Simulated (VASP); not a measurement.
Crystal: Ca3ZnC.

```
CELL_PARAMETERS angstrom
4.55796 0.00000 0.00000
0.00000 4.55796 0.00000
0.00000 0.00000 4.55796
ATOMIC_POSITIONS crystal
C 0.50000 0.50000 0.50000
Zn 0.00000 0.00000 0.00000
Ca 0.00000 0.50000 0.50000
Ca 0.50000 0.00000 0.50000
Ca 0.50000 0.50000 0.00000
```

Base run:

- Program: VASP 6.6.1
- Functional: r2SCAN
- Potentials or basis: VASP PAW PBE potentials, release 64 (C, Zn, Ca_sv)
- Cutoff: 660 eV
- k mesh: 4 × 4 × 4
- Occupations: fermi-dirac, width 0.0151 eV
- Spin: no spin polarisation

Its results: band gap on the k mesh zero (bands 23 and 24 overlap by 1.36 eV); pressure 22.4 GPa.

The run is repeated on the same cell with these changes: dispersion from none to D3(BJ). What comes out?

Band gap on the k mesh zero (bands 23 and 24 overlap by 1.36 eV); pressure 21.0 GPa.

Dispersion adds attraction, which lowers the pressure at fixed volume and, as a term added to the energy, leaves the levels alone.

Caveats: the cell stands under pressure; the PAW data sets were made with another functional, which shifts forces and pressure a little; three body term missing (at least some runs).

Wall-clock times with 5 atoms in the input: r2SCAN single point, 2 min; r2SCAN+D3(BJ) single point, 4.3 min. They ran on one MPI rank of Intel Xeon 8481C. Launch command: `mpirun -np 1 vasp_std > vasp.out`. Each time covers all that its run computed. The hosts were shared with other jobs, which can slow a run.
